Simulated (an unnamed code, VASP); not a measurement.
**SiSe3: VASP beside the unnamed code**

```
CELL_PARAMETERS angstrom
2.89796 5.01942 0.00000
-2.89796 5.01942 0.00000
0.00000 0.00000 8.68994
ATOMIC_POSITIONS crystal
Si 0.66667 0.66667 0.25000
Si 0.33333 0.33333 0.75000
Se 0.28188 0.05139 0.25000
Se 0.94861 0.33327 0.75000
Se 0.66673 0.28188 0.25000
Se 0.71812 0.94861 0.75000
Se 0.05139 0.66673 0.25000
Se 0.33327 0.71812 0.75000
```

Alike in both runs: functional PBE; k mesh 6 × 6 × 4; no spin polarisation.

The unnamed code relaxed the structure, and its values are those at the end. VASP's run is a single point on that final structure, the one shown.

|  | VASP | unnamed code |
| --- | --- | --- |
| version | VASP 6.6.1 | unnamed code |
| potentials or method | VASP PAW PBE potentials, release 64 (Si, Se) | PAW plane waves |
| plane-wave cutoff (eV) | 520 | 420 |
| occupations | methfessel-paxton of order 1, width 0.2773 eV | cold, width 0.2773 eV |
| valence electrons in the cell | 44 | 104 |

```csv
,VASP,unnamed code,unnamed code less VASP
gap on the k mesh at the Fermi level (eV),none,none,-
pressure (GPa),0.1,0.0,-0.09
rms of the force components (eV/Å),0.011,0.000,-0.0107
```

A gap of «none» marks a metal or a gap that the smearing closes. VASP's potentials hold 44 valence electrons a cell and the unnamed code's 104, so a difference there can come from the potentials and not from the codes. The unnamed code's warnings: structure snapped to symmetry.
